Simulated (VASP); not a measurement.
LiBe16 (a cell with a defect): single point with PBE+D3(BJ)

The system is LiBe16 (a cell with a defect).

```
CELL_PARAMETERS angstrom
-2.29000 -3.96640 0.00000
3.43500 -1.98320 0.00000
0.00000 0.00000 7.17686
ATOMIC_POSITIONS crystal
Be 0.77410 0.32518 0.89415
Be 0.47672 0.45339 0.13904
Be 0.36484 0.97636 0.58622
Be 0.40756 0.12734 0.89502
Be 0.28971 0.97046 0.14137
Be 0.21688 0.28831 0.38907
Be 0.40694 0.44329 0.64652
Be 0.03612 0.66516 0.72926
Be 0.99273 0.58479 0.09988
Be 0.65117 0.23044 0.42853
Be 0.98912 0.19566 0.64205
Be 0.00422 0.96832 0.92233
Be 0.75946 0.99519 0.19534
Be 0.46339 0.71830 0.38678
Be 0.67139 0.82422 0.71331
Be 0.37267 0.66527 0.89355
Li 0.00747 0.79234 0.43494
```

* Program: VASP 6.6.1
* Task: single point
* Functional: PBE
* Dispersion: D3(BJ)
* Potentials or basis: VASP PAW PBE potentials, release 64 (Be, Li_sv)
* Cutoff: 650 eV
* k mesh: 2 × 3 × 2
* Occupations: fermi-dirac, width 0.15 eV
* Spin: no spin polarisation

```json
{"Pressure": "16.8 GPa", "Largest force": "4.056 eV/Å", "Band gap on the k mesh": "zero (an odd number of electrons rules out a gap without spin polarisation)", "Dispersion energy per atom": "-0.371 eV"}
```

Forces in eV/Å, atoms in the order of the input:
```
Be   3.803 -1.069 -0.919
Be  -0.666 -0.917  0.735
Be   0.586  1.617  1.732
Be   2.045 -0.303 -0.991
Be  -0.076  1.190  0.979
Be   0.160  0.973 -0.558
Be  -0.100 -0.440 -0.849
Be  -1.665 -0.480 -0.666
Be  -1.890  0.542  0.928
Be  -0.419 -1.017 -0.253
Be   0.118  0.735  0.903
Be  -0.852  0.933  1.165
Be   0.198 -0.827 -2.026
Be  -0.749 -1.402 -1.224
Be   0.132 -2.104  0.386
Be  -0.897  0.749  1.155
Li   0.273  1.819 -0.498
```

Stress tensor (GPa, compression positive):
```
22.25  2.22  5.88
 2.22 17.12 -4.63
 5.88 -4.63 11.14
```

Levels at points of the mesh, in eV from the Fermi level:
```
           k point  band 14  band 15  band 16  band 17  band 18  band 19  band 20  band 21
(0.00, 0.00, 0.00)    -3.01    -2.96    -1.43    -1.11     0.02     0.47     0.72     2.00
(0.50, 0.00, 0.00)    -2.12    -1.88    -0.87    -0.78    -0.30     0.36     0.99     1.32
(0.00, 0.00, 0.50)    -2.12    -1.69    -0.87    -0.74    -0.55     0.26     0.93     1.30
(0.50, 0.00, 0.50)    -2.37    -2.14    -1.07    -0.95     0.04     1.15     1.44     1.90
```

Wall time 62 s on 1 thread of Intel Xeon 8481C (shared host), peak memory 0.3 GiB.

Caveat: the k points lie up to 0.69 Å⁻¹ apart, too coarse for converged energies and pressures of a metal; the atoms stand as in a frame of molecular dynamics.
